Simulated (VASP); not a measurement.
# Si6O11 (a cell with a defect) in VASP: notebook

Runs on Si6O11 (a cell with a defect). Level: PBE. Tasks: single point.

All numbers are computed with VASP 6.6.1; they aren't measurements. Logs are shortened: lines on timing, memory, paths and dates and some standing lists are left out, and cuts for length are marked.

## (1) The cell of the first run

The cell holds a defect, 17 atoms: a = 5.021 Å, b = 5.509 Å, c = 8.696 Å, α = 90.00°, β = 90.00°, γ = 90.00°.

## (2) Single point, PBE

File INCAR:

```
SYSTEM = Si6O11
ALGO = Normal ; EDIFF = 1E-7
ENCUT = 520 ; GGA = PE
ISIF = 2 ; ISMEAR = 0
LASPH = .True. ; LCHARG = .False.
LREAL = Auto ; LWAVE = .False.
NBANDS = 59 ; NELECT = 88.0
NELM = 80 ; PREC = Accurate
SIGMA = 0.05
```

File KPOINTS:

```
k-points
0
Gamma
  4 4 2
  0 0 0
```

File POSCAR:

```
Si6O11
1.0
   -2.5103274377      4.3480146658      0.0000000000
    0.0000000000      0.0000000000      5.5092660079
    7.5309823132      4.3480146658      0.0000000000
Si O
6 11
Direct
    0.7617495765      0.3333333333      0.2382504235
    0.2617495765      0.3333333333      0.7382504235
    0.9765008470      0.6666666667      0.5000000000
    0.4765008470      0.6666666667      0.0000000000
    0.2617495765      0.0000000000      0.2617495765
    0.7617495765      0.0000000000      0.7617495765
    0.0486521033      0.2055717715      0.2072260374
    0.5486521033      0.2055717715      0.7072260374
    0.7865130045      0.5389051049      0.3720609296
    0.2865130045      0.5389051049      0.8720609296
    0.6648348922      0.8722384382      0.9207130329
    0.2865130045      0.7944282285      0.1279390704
    0.7865130045      0.7944282285      0.6279390704
    0.6648348922      0.4610948951      0.0792869671
    0.1648348922      0.4610948951      0.5792869671
    0.1168577408     -0.1597019523      0.4367054167
    0.0486521033      0.1277615618      0.7927739626
```

Potentials or basis: VASP PAW PBE potentials, release 64 (Si, O).

Started as:

```bash
$ cat potpaw_PBE.64/Si/POTCAR potpaw_PBE.64/O/POTCAR > POTCAR
$ mpirun -np 1 vasp_std > vasp.out
```

OUTCAR:

```text
SYSTEM = Si6O11
   EDIFF = 1E-7
   ENCUT = 520
   GGA = PE
   ISIF = 2
   ISMEAR = 0
   LASPH = .True.
   LREAL = Auto
   NELECT = 88.0
   NELM = 80
   PREC = Accurate

 ion  position               nearest neighbor table
   1  0.762  0.333  0.238-  14 1.63   7 1.63   9 1.63   5 3.12   5 3.12   3 3.12   4 3.12
   2  0.262  0.333  0.738-  15 1.63   8 1.63  17 1.63  10 1.63   6 3.12   6 3.12   4 3.12   3 3.12

   3  0.977  0.667  0.500-  16 1.31  13 1.63   9 1.63  15 1.63   5 3.12   6 3.12   1 3.12   2 3.12

   4  0.477  0.667  0.000-  12 1.63  10 1.63  11 1.63  14 1.63   6 3.12   5 3.12   2 3.12   1 3.12

   5  0.262  0.000  0.262-  12 1.63   7 1.63  16 1.90   3 3.12   4 3.12   1 3.12   1 3.12
   6  0.762  0.000  0.762-  11 1.63  17 1.63  13 1.63   8 1.63   4 3.12   3 3.12   2 3.12   2 3.12

   7  0.049  0.206  0.207-   1 1.63   5 1.63
   8  0.549  0.206  0.707-   2 1.63   6 1.63
   9  0.787  0.539  0.372-   3 1.63   1 1.63
  10  0.287  0.539  0.872-   4 1.63   2 1.63
  11  0.665  0.872  0.921-   6 1.63   4 1.63
  12  0.287  0.794  0.128-   4 1.63   5 1.63
  13  0.787  0.794  0.628-   3 1.63   6 1.63
  14  0.665  0.461  0.079-   1 1.63   4 1.63
  15  0.165  0.461  0.579-   2 1.63   3 1.63
  16  0.117  0.840  0.437-   3 1.31   5 1.90
  17  0.049  0.128  0.793-   6 1.63   2 1.63

  LATTYP: Found a simple orthorhombic cell.
 ALAT       =     5.0206548755
 B/A-ratio  =     1.0973201992
 C/A-ratio  =     1.7320508076

  Lattice vectors:

 A1 = (  -2.5103274377,   4.3480146658,   0.0000000000)
 A2 = (   0.0000000000,   0.0000000000,   5.5092660079)
 A3 = (   7.5309823132,   4.3480146658,   0.0000000000)

Analysis of symmetry for initial positions (statically):
=====================================================================
 Subroutine PRICEL returns:
 Original cell was already a primitive cell.

 Routine SETGRP: Setting up the symmetry group for a
 simple orthorhombic supercell.

 Subroutine GETGRP returns: Found  1 space group operations
 (whereof  1 operations were pure point group operations)
 out of a pool of  8 trial point group operations.

The static configuration has the point symmetry C_1 .

Analysis of symmetry for dynamics (positions and initial velocities):
=====================================================================
 Subroutine PRICEL returns:
 Original cell was already a primitive cell.

 Routine SETGRP: Setting up the symmetry group for a
 simple orthorhombic supercell.

 Subroutine GETGRP returns: Found  1 space group operations
 (whereof  1 operations were pure point group operations)
 out of a pool of  8 trial point group operations.

The dynamic configuration has the point symmetry C_1 .

 Subroutine INISYM returns: Found  1 space group operations
 (whereof  1 operations are pure point group operations),
 and found     1 'primitive' translations

----------------------------------------------------------------------------------------

                                     Primitive cell

  volume of cell :     240.5332

  direct lattice vectors                    reciprocal lattice vectors
    -2.510327438  4.348014666  0.000000000    -0.099588602  0.172492518  0.000000000
     0.000000000  0.000000000  5.509266008     0.000000000  0.000000000  0.181512383
     7.530982313  4.348014666  0.000000000     0.099588602  0.057497506  0.000000000

  length of vectors
     5.020654875  5.509266008  8.696029332     0.199177204  0.181512383  0.114995012

  position of ions in fractional coordinates (direct lattice)
     0.761749577  0.333333333  0.238250423
     0.261749577  0.333333333  0.738250423
     0.976500847  0.666666667  0.500000000
     0.476500847  0.666666667  0.000000000
     0.261749577  0.000000000  0.261749577
     0.761749577  0.000000000  0.761749577
[... 9 lines left out ...]
     0.116857741  0.840298048  0.436705417
     0.048652103  0.127761562  0.792773963

  ion indices of the primitive-cell ions
   primitive index   ion index
                 1           1
                 2           2
                 3           3
                 4           4
                 5           5
                 6           6
[... 9 lines left out ...]
                16          16
                17          17

----------------------------------------------------------------------------------------

 KPOINTS: k-points

Automatic generation of k-mesh.
 Grid dimensions read from file:
 generate k-points for:    4    4    2

 Generating k-lattice:

  Cartesian coordinates                     Fractional coordinates (reciprocal lattice)
    -0.024897150  0.043123130  0.000000000     0.250000000  0.000000000  0.000000000
     0.000000000  0.000000000  0.045378096     0.000000000  0.250000000  0.000000000
     0.049794301  0.028748753  0.000000000     0.000000000  0.000000000  0.500000000

  Length of vectors
     0.049794301  0.045378096  0.057497506

  Shift w.r.t. Gamma in fractional coordinates (k-lattice)
     0.000000000  0.000000000  0.000000000

 Subroutine IBZKPT returns following result:
 ===========================================

 Found     20 irreducible k-points:

 Following reciprocal coordinates:
            Coordinates               Weight
  0.000000  0.000000  0.000000      1.000000
  0.250000  0.000000  0.000000      2.000000
  0.500000  0.000000  0.000000      1.000000
  0.000000  0.250000  0.000000      2.000000
  0.250000  0.250000  0.000000      2.000000
  0.250000 -0.250000  0.000000      2.000000
[... 12 lines left out ...]
  0.250000  0.500000  0.500000      2.000000
  0.500000  0.500000  0.500000      1.000000
   k-points           NKPTS =     20   k-points in BZ     NKDIM =     20   number of bands    NBANDS=     59
   number of dos      NEDOS =    301   number of ions     NIONS =     17
   total plane-waves  NPLWV = 117600
   dimension x,y,z NGX =    40 NGY =   42 NGZ =   70
   dimension x,y,z NGXF=    80 NGYF=   84 NGZF=  140
   ions per type =               6  11
   NGX,Y,Z   is equivalent  to a cutoff of  13.24, 12.67, 13.38 a.u.
   NGXF,Y,Z  is equivalent  to a cutoff of  26.49, 25.35, 26.76 a.u.
 SYSTEM =  Si6O11
   PREC   = accura    normal or accurate (medium, high low for compatibility)
   ISTART =      0    job   : 0-new  1-cont  2-samecut
   ICHARG =      2    charge: 1-file 2-atom 10-const
   ISPIN  =      1    spin polarized calculation?
   LNONCOLLINEAR =      F non collinear calculations
   LSORBIT =      F    spin-orbit coupling
   LASPH  =      T    aspherical Exc in radial PAW
   ENCUT  =  520.0 eV  38.22 Ry    6.18 a.u.   9.34 10.24 16.17*2*pi/ulx,y,z
   NELM   =     80;   NELMIN=  2; NELMDL= -5     # of ELM steps
   EDIFF  = 0.1E-06   stopping-criterion for ELM
   LREAL  =      T    real-space projection
   EDIFFG = 0.1E-05   stopping-criterion for IOM
   NSW    =      0    number of steps for IOM
   IBRION =     -1    ionic relax: 0-MD 1-quasi-New 2-CG
   NFREE  =      0    steps in history (QN), initial steepest desc. (CG)
   ISIF   =      2    stress and relaxation
   ISYM   =      2    0-nonsym 1-usesym 2-fastsym
   POTIM  = 0.5000    time-step for ionic-motion
   TEBEG  =    0.0;   TEEND  =   0.0 temperature during run
   PSTRESS=    0.0 pullay stress
   NELECT =      88.0000    total number of electrons
   NUPDOWN=      -1.0000    fix difference up-down
   EMIN   =  10.00;   EMAX   =-10.00  energy-range for DOS
   EFERMI =   0.00;   METHOD = LEGACY
   ISMEAR =     0;   SIGMA  =   0.05  broadening in eV -4-tet -1-fermi 0-gaus
   EFERMI_NEDOS =   21; number of points for ismear=-14 and -15
   IALGO  =     38    algorithm
   IMIX   =      4    mixing-type and parameters
     AMIX     =   0.40;   BMIX     =  1.00
     AMIX_MAG =   1.60;   BMIX_MAG =  1.00
  volume/ion in A,a.u.               =      14.15        95.48
  Fermi-wavevector in a.u.,A,eV,Ry     =   1.170875  2.212634 18.652897  1.370949
  Thomas-Fermi vector in A             =   2.307327
   LORBIT       =      0    0 simple, 1 ext, 2 COOP (PROOUT), +10 PAW based schemes
   GGA     = PE    functional components
   LHFCALC =     F    Hartree Fock is set to
   AEXX    =    0.0000 exact exchange contribution
   IVDW    =     0    specifies the selected vdW correction
   LEPSILON=     F    determine dielectric tensor
   LRPA    =     F    only Hartree local field effects (RPA)
 non-spin polarized calculation
 Gauss-broadening in eV      SIGMA  =   0.05
  energy-cutoff  :      520.00
  volume of cell :      240.53
 maximum number of plane-waves:      6512
 NGX is ok and might be reduce to    40

 number of electron      87.9999991 magnetization

 Free energy of the ion-electron system (eV)
  ---------------------------------------------------
  ext. energy  EPLUGINS =         0.00000000
  ---------------------------------------------------
  free energy    TOTEN  =      -129.42933392 eV

  energy without entropy =     -129.41404307  energy(sigma->0) =     -129.42168850

 E-fermi :   0.4650     XC(G=0):  -8.5569

 val. band max:        0.4469613386   @ k =   0.2500   0.2500   0.0000
 cond. band min:       0.4704944568   @ k =   0.2500   0.0000   0.0000
 fundamental gap:      0.0235331183
 Fermi energy:         0.4650249205

 k-point     1 :       0.0000    0.0000    0.0000
  band No.  band energies     occupation
      1     -19.1776      2.00000
      2     -18.6330      2.00000
      3     -18.3941      2.00000
      4     -18.0274      2.00000
      5     -17.8319      2.00000
      6     -17.2447      2.00000
[... 48 lines left out ...]
     55      10.2952      0.00000
     56      10.7117      0.00000

 k-point     2 :       0.2500    0.0000    0.0000
  band No.  band energies     occupation
      1     -19.1231      2.00000
      2     -18.6148      2.00000
      3     -18.4684      2.00000
      4     -17.9774      2.00000
      5     -17.7250      2.00000
      6     -17.3497      2.00000
[... 48 lines left out ...]
     55      10.5115      0.00000
     56      10.5847      0.00000
[... 1001 lines left out ...]
     55      10.2952      0.00000
     56      10.4466      0.00000

 k-point    20 :       0.5000    0.5000    0.5000
  band No.  band energies     occupation
      1     -18.9465      2.00000
      2     -18.8325      2.00000
      3     -18.3208      2.00000
      4     -17.8436      2.00000
      5     -17.6637      2.00000
      6     -17.6620      2.00000
[... 48 lines left out ...]
     55      10.5306      0.00000
     56      10.6780      0.00000
 [bands above 56 left out]

------------------------ aborting loop because EDIFF is reached ----------------------------------------

  FORCE on cell =-STRESS in cart. coord.  units (eV):
  Direction    XX          YY          ZZ          XY          YZ          ZX
  --------------------------------------------------------------------------------------
  -------------------------------------------------------------------------------------
  Total       -6.7920471    -13.4898256     -1.0149182     -6.1630186      3.7252810    -10.5391580
  in kB      -45.2414136    -89.8549093     -6.7603082    -41.0514928     24.8138703    -70.2006919
  external PRESSURE =     -47.2855437 kB  Pullay stress =       0.0000000 kB

 VOLUME and BASIS-vectors are now :
 -----------------------------------------------------------------------------
  energy-cutoff  :      520.00
  volume of cell :      240.53
      direct lattice vectors                 reciprocal lattice vectors
    -2.510327438  4.348014666  0.000000000    -0.099588602  0.172492518  0.000000000
     0.000000000  0.000000000  5.509266008     0.000000000  0.000000000  0.181512383
     7.530982313  4.348014666  0.000000000     0.099588602  0.057497506  0.000000000

 POSITION                                       TOTAL-FORCE (eV/Angst)
 -----------------------------------------------------------------------------------
     -0.11798      4.34801      1.83642        -0.373431      0.393353      2.460599
      4.90267      4.34801      1.83642        -0.068714     -0.162380      0.174487
      1.31415      6.41985      3.67284        14.973859     -4.773108    -16.497263
     -1.19617      2.07183      3.67284        -1.402051     -0.673391      0.026989
      1.31415      2.27618      0.00000         2.532021     -1.006719     -2.226012
      3.82448      6.62420      0.00000        -0.074992     -0.015698     -0.191950
[... 9 lines left out ...]
      2.99547      2.40690      4.62943       -19.626189      6.132087     19.994269
      5.84823      3.65853      0.70387         0.032458      0.058515      0.015642
 -----------------------------------------------------------------------------------
    total drift:                                0.001798     -0.010108     -0.000922

  FREE ENERGIE OF THE ION-ELECTRON SYSTEM (eV)
  ---------------------------------------------------
  free  energy   TOTEN  =      -129.4293339240 eV

  energy  without entropy=     -129.4140430664  energy(sigma->0) =     -129.42168850
```

Wall time 19 min (1 thread of Intel Xeon 8259CL, shared host); peak memory 0.39 GiB.

What came out:

```yaml
Free_energy: -129.4293 eV
Largest_force: 28.680 eV/Å
```

Forces in eV/Å, atoms in the order of the input:
```
Si   -0.373   0.393   2.461
Si   -0.069  -0.162   0.174
Si   14.974  -4.773 -16.497
Si   -1.402  -0.673   0.027
Si    2.532  -1.007  -2.226
Si   -0.075  -0.016  -0.192
O     0.293   0.489  -0.838
O    -0.107   0.059  -0.052
O    -0.295  -1.935  -1.822
O     0.329   0.266   0.160
O     0.485   0.092  -0.269
O     1.263   0.707   0.962
O     1.143  -0.359  -0.011
O     0.670   0.552  -1.146
O     0.226   0.176  -0.740
O   -19.626   6.132  19.994
O     0.032   0.059   0.016
```

Levels at points of the mesh, in eV from the Fermi level:
| k point | band 41 | band 42 | band 43 | band 44 | band 45 | band 46 | band 47 | band 48 |
| --- | --- | --- | --- | --- | --- | --- | --- | --- |
| (0.00, 0.00, 0.00) | -0.68 | -0.47 | -0.22 | -0.16 | -0.04 | 3.85 | 6.42 | 6.67 |
| (0.50, 0.00, 0.00) | -0.70 | -0.55 | -0.05 | 0.05 | 0.44 | 3.14 | 6.34 | 6.70 |
| (0.00, 0.50, 0.00) | -0.76 | -0.17 | -0.15 | -0.12 | -0.03 | 3.64 | 6.68 | 7.10 |
| (0.50, 0.50, 0.00) | -0.55 | -0.53 | -0.46 | -0.27 | 0.35 | 3.30 | 6.42 | 6.59 |
| (0.00, 0.00, 0.50) | -0.61 | -0.44 | -0.27 | -0.13 | -0.03 | 3.85 | 6.21 | 7.07 |
| (0.50, 0.00, 0.50) | -0.57 | -0.50 | -0.04 | 0.04 | 0.45 | 3.16 | 6.32 | 6.65 |
| (0.00, 0.50, 0.50) | -0.78 | -0.38 | -0.21 | -0.05 | 0.01 | 3.64 | 6.76 | 7.11 |
| (0.50, 0.50, 0.50) | -0.63 | -0.54 | -0.27 | -0.20 | 0.29 | 3.29 | 6.42 | 6.58 |

Caveat: the k points lie up to 0.36 Å⁻¹ apart; the cell carries a net charge on a neutralising background, which shifts energy and pressure; the cell differs from its parent crystal (atoms taken out, atom 16 moved 1.125 of the way to it and +0.000 Å across, host rigid); the cell is charged against a uniform background, so pressure and absolute levels hang on convention.

## (3) Single point, PBE

File INCAR:

```
  PREC = Accurate
  ENCUT = 520
  EDIFF = 1E-6
  ISMEAR = 0
  SIGMA = 0.05
  LREAL = Auto
  LASPH = T
  NELM = 80
  ALGO = Normal
  ISIF = 2
  LWAVE = F
  LCHARG = T
  GGA = PE
  LELF = T
  LVHAR = T
  NELECT = 88.0
  NBANDS = 59
```

File KPOINTS:

```
regular mesh
0
Gamma
  4 4 2
```

Changes to POSCAR since step 2:

```diff
@@ -23,3 +23,3 @@
     0.1648348922      0.4610948951      0.5792869671
-    0.1168577408     -0.1597019523      0.4367054167
+    0.2806774378     -0.1479322421      0.4308123854
     0.0486521033      0.1277615618      0.7927739626
```

Potentials or basis: VASP PAW PBE potentials, release 64 (Si, O).

Started as:

```bash
$ cat potpaw_PBE.64/Si/POTCAR potpaw_PBE.64/O/POTCAR > POTCAR
$ mpirun -np 1 vasp_std > vasp.out
```

Run time: 19 min. Hardware: 1 thread of Intel Xeon 8259CL, shared host; peak memory 0.39 GiB.

The run converged. Its results:

```
Free energy   : -132.5891 eV
Largest force : 3.085 eV/Å
```

Forces in eV/Å, atoms in the order of the input:
```
Si  -1.124  0.432  2.608
Si   0.072  0.032  0.115
Si   0.115  2.660  0.325
Si  -1.310 -1.161  0.456
Si   1.059 -0.168 -2.583
Si   0.045  0.091  0.126
O    0.481  0.434 -0.823
O   -0.084  0.082 -0.077
O   -0.435 -0.642 -0.361
O    0.302  0.259  0.102
O    0.538  0.153 -0.333
O    0.520  0.468  1.123
O   -1.147 -0.032  0.031
O    0.769  0.792 -1.336
O   -0.231 -0.461 -0.016
O    0.433 -2.995  0.599
O   -0.002  0.054  0.044
```

Levels at points of the mesh, in eV from the Fermi level:
```tsv
k point	band 41	band 42	band 43	band 44	band 45	band 46	band 47	band 48
(0.00, 0.00, 0.00)	-0.68	-0.48	-0.40	-0.11	-0.02	4.74	5.33	6.69
(0.50, 0.00, 0.00)	-0.67	-0.48	-0.07	-0.04	0.66	3.41	6.33	6.52
(0.00, 0.50, 0.00)	-0.72	-0.36	-0.19	-0.03	0.06	4.25	5.93	6.99
(0.50, 0.50, 0.00)	-0.59	-0.55	-0.45	-0.43	0.50	3.70	5.79	6.99
(0.00, 0.00, 0.50)	-0.63	-0.50	-0.28	-0.19	-0.04	4.73	5.35	6.45
(0.50, 0.00, 0.50)	-0.67	-0.46	-0.05	-0.04	0.66	3.43	6.22	6.48
(0.00, 0.50, 0.50)	-0.56	-0.31	-0.24	-0.04	0.01	4.28	5.98	7.03
(0.50, 0.50, 0.50)	-0.61	-0.56	-0.34	-0.31	0.47	3.70	5.82	6.92
```

Caveat: the k points lie up to 0.36 Å⁻¹ apart; the cell carries a net charge on a neutralising background, which shifts energy and pressure; the cell differs from its parent crystal (atoms taken out, atom 16 moved 0.875 of the way to it and +0.500 Å across, host rigid); the cell is charged against a uniform background, so pressure and absolute levels hang on convention.
